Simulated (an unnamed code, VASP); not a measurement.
# One calculation of AgS, two programs

```
CELL_PARAMETERS angstrom
0.00000 2.85252 2.85252
2.85252 0.00000 2.85252
2.85252 2.85252 0.00000
ATOMIC_POSITIONS crystal
Ag 0.00000 0.00000 0.00000
S 0.25000 0.25000 0.25000
```

Alike in both runs: functional PBE; k mesh 12 × 12 × 12; occupations fermi-dirac, width 0.15 eV; no spin polarisation.

The unnamed code relaxed the structure, and its values are those at the end. VASP's run is a single point on that final structure, the one shown.

|  | VASP | unnamed code |
| --- | --- | --- |
| version | VASP 6.6.1 | unnamed code |
| potentials or method | VASP PAW PBE potentials, release 64 (Ag, S) | scalar-relativistic, plane waves, PAW |
| plane-wave cutoff (eV) | 500 | 420 |
| valence electrons in the cell | 17 | 25 |

The unnamed code gave:

```
gap on the k mesh at the Fermi level (eV) : none
pressure (GPa)                            : 0.0
```

**Question.** What did VASP give for the same quantities?

**Answer.** gap on the k mesh at the Fermi level (eV): none; pressure (GPa): -0.1.

A gap of «none» marks a metal or a gap that the smearing closes. VASP's potentials hold 17 valence electrons a cell and the unnamed code's 25, so a difference there can come from the potentials and not from the codes.
